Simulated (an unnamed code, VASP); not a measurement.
# One calculation of C, two programs

INCAR

```
ALGO = Normal
EDIFF = 1E-6
EDIFFG = -0.04
ENCUT = 600
GGA = PE
IBRION = 2
ISIF = 3
ISMEAR = 0
LASPH = T
LCHARG = F
LREAL = F
LWAVE = F
NELM = 80
NSW = 90
PREC = Accurate
SIGMA = 0.1
```

File KPOINTS:

```
k-points
0
Gamma
  3 3 8
```

POSCAR

```
C
1.0
    5.8515511100      0.0000000000      0.0000000000
   -2.9257755500      5.0675919100      0.0000000000
    0.0000000000      0.0000000000      2.2163287200
C
12
Direct
    0.8502730400      0.5388260200      0.7830020200
    0.6885529800      0.5388260200      0.2169979800
    0.3114470200      0.8502730400      0.2169979800
    0.6885529800      0.1497269600      0.7830020200
    0.1497269600      0.6885529800      0.7830020200
    0.5388260200      0.6885529800      0.2169979800
    0.4611739800      0.1497269600      0.2169979800
    0.3114470200      0.4611739800      0.7830020200
    0.1497269600      0.4611739800      0.2169979800
    0.5388260200      0.8502730400      0.7830020200
    0.8502730400      0.3114470200      0.2169979800
    0.4611739800      0.3114470200      0.7830020200
```

Input for the unnamed code:

```yaml
crystal:
  lattice:
    - [5.85155111, 0.0, 0.0]
    - [-2.92577555, 5.06759191, 0.0]
    - [0.0, 0.0, 2.21632872]
  atoms:
    - { symbol: C, position: [0.85027304, 0.53882602, 0.78300202] }
    - { symbol: C, position: [0.68855298, 0.53882602, 0.21699798] }
    - { symbol: C, position: [0.31144702, 0.85027304, 0.21699798] }
    - { symbol: C, position: [0.68855298, 0.14972696, 0.78300202] }
    - { symbol: C, position: [0.14972696, 0.68855298, 0.78300202] }
    - { symbol: C, position: [0.53882602, 0.68855298, 0.21699798] }
    - { symbol: C, position: [0.46117398, 0.14972696, 0.21699798] }
    - { symbol: C, position: [0.31144702, 0.46117398, 0.78300202] }
    - { symbol: C, position: [0.14972696, 0.46117398, 0.21699798] }
    - { symbol: C, position: [0.53882602, 0.85027304, 0.78300202] }
    - { symbol: C, position: [0.85027304, 0.31144702, 0.21699798] }
    - { symbol: C, position: [0.46117398, 0.31144702, 0.78300202] }
basis:
  ecutwfc: 420
kpoints:
  mp_grid: { grid: [3, 3, 8] }
hamiltonian:
  xc: pbe
scf:
  occupations: { method: gaussian, width: 0.1 }
  lower_state_search: "off"
output:
  forces: true
  stress: true
  eigenvalues: true
relax:
  adjacent_minimum: "off"
  f_tol: 0.04
  max_steps: 70
  cell: { stress_tol: 0.4 }
```

Alike in both runs: task relaxation of cell and atoms; functional PBE; k mesh 3 × 3 × 8; occupations gaussian, width 0.1 eV; no spin polarisation.

|  | VASP | unnamed code |
| --- | --- | --- |
| version | VASP 6.6.1 | unnamed code |
| potentials or method | VASP PAW PBE potentials, release 64 (C), cutoff 600 eV | scalar-relativistic, plane waves, PAW |
| valence electrons in the cell | 48 | 48 |

The unnamed code gave:

| Quantity | Value |
| --- | --- |
| gap on the k mesh at the Fermi level, each at its own relaxed structure (eV) | 0.56 |
| relaxed volume (Å³/atom) | 10.69 |
| relaxed cell length with the largest relative difference (Å) | 7.757 |

Q: What did VASP give for the same quantities?

A: gap on the k mesh at the Fermi level, each at its own relaxed structure (eV): 0.23; relaxed volume (Å³/atom): 9.25; relaxed cell length with the largest relative difference (Å): 7.213.

One of these differences is far larger than is usual between the two programs; its cause wasn't traced.

Noted on VASP's run: the volume moved by over 15 %.

How long it took:

|  | unnamed code | VASP |
| --- | --- | --- |
| wall time | 60 s | not given |
| run on | 1 thread | 1 core |
| processor | Arm Neoverse V2 | Intel Xeon 6975P-C (Granite Rapids) |
| launch command | `dft run input.yaml --threads 1 --pin off --max-ram 2560MiB --backend cpu --events-out ev --progress --plain --runs-dir out` | `mpirun -np 1 vasp_std > vasp.out` |

Each run was timed once on a shared host, so it is rough. The unnamed code's time covers its whole relaxation, of 18 steps. The unnamed code was a development build. These times show the scale of the cost.
